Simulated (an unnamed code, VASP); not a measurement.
# CaBC in VASP and in the unnamed code

INCAR

```
ALGO     = Normal         # electronic algorithm
EDIFF    = 1E-7           # SCF threshold, eV
ENCUT    = 520            # plane-wave cutoff, eV
GGA      = PE             # functional
ISIF     = 2              # what is computed and relaxed
ISMEAR   = 0              # smearing method
LASPH    = True           # aspherical terms in the spheres
LCHARG   = False          # write CHGCAR
LREAL    = False          # projectors in reciprocal space
LWAVE    = False          # write WAVECAR
NBANDS   = 26             # bands
NELM     = 60             # most SCF steps
PREC     = Accurate       # precision mode
SIGMA    = 0.15           # smearing width, eV
```

The input KPOINTS:

```
k-points
0
Gamma
  24 24 8
```

Contents of POSCAR:

```
CaBC
1.0
    2.7139412143      0.0000000000      0.0000000000
   -1.3569706072      2.3503420360      0.0000000000
    0.0000000000      0.0000000000      9.7594518684
Ca B C
2 2 2
Direct
    0.0000000000      0.0000000000      0.0000000000
    0.0000000000      0.0000000000      0.5000000000
    0.6666666667      0.3333333333      0.2500000000
    0.3333333333      0.6666666667      0.7500000000
    0.6666666667      0.3333333333      0.7500000000
    0.3333333333      0.6666666667      0.2500000000
```

Input for the unnamed code:

```yaml
crystal:
  lattice:
    - [2.7139412143, 0.0, 0.0]
    - [-1.3569706072, 2.350342036, 0.0]
    - [0.0, 0.0, 9.7594518684]
  atoms:
    - { symbol: Ca, position: [0.0, 0.0, 0.0] }
    - { symbol: Ca, position: [0.0, 0.0, 0.5] }
    - { symbol: B, position: [0.6666666667, 0.3333333333, 0.25] }
    - { symbol: B, position: [0.3333333333, 0.6666666667, 0.75] }
    - { symbol: C, position: [0.6666666667, 0.3333333333, 0.75] }
    - { symbol: C, position: [0.3333333333, 0.6666666667, 0.25] }
basis:
  ecutwfc: 420
kpoints:
  mp_grid: { grid: [24, 24, 8] }
hamiltonian:
  xc: pbe
scf:
  occupations: { method: gaussian, width: 0.15 }
output:
  forces: true
  stress: true
  eigenvalues: true
```

Alike in both runs: task single point; functional PBE; k mesh 24 × 24 × 8; occupations gaussian, width 0.15 eV; no spin polarisation.

|  | VASP | unnamed code |
| --- | --- | --- |
| version | VASP 6.6.1 | unnamed code |
| potentials or method | VASP PAW PBE potentials, release 64 (Ca_sv, B, C) | scalar-relativistic, plane waves, PAW |
| plane-wave cutoff (eV) | 520 | 420 |
| valence electrons in the cell | 34 | 34 |

The unnamed code gave:

```
gap on the k mesh at the Fermi level (eV)                     : none
pressure (GPa)                                                : 16.6
traceless stress, the component that is largest in VASP (GPa) : -43.71
```

Problem. Which values does VASP return?

Solution. gap on the k mesh at the Fermi level (eV): none; pressure (GPa): 17.1; traceless stress, the component that is largest in VASP (GPa): -43.84.

A gap of «none» marks a metal or a gap that the smearing closes.

Cost of the runs:

- unnamed code: 42 s of wall time on 1 thread of an Arm Neoverse N1, started by `dft run input.yaml --threads 1 --pin off --max-ram 2560MiB --backend cpu --events-out ev --progress --plain --runs-dir out`.

Each time is that of a single run on a host shared with other jobs, which can slow it. A time includes anything else that the run computed. The unnamed code was a development build.
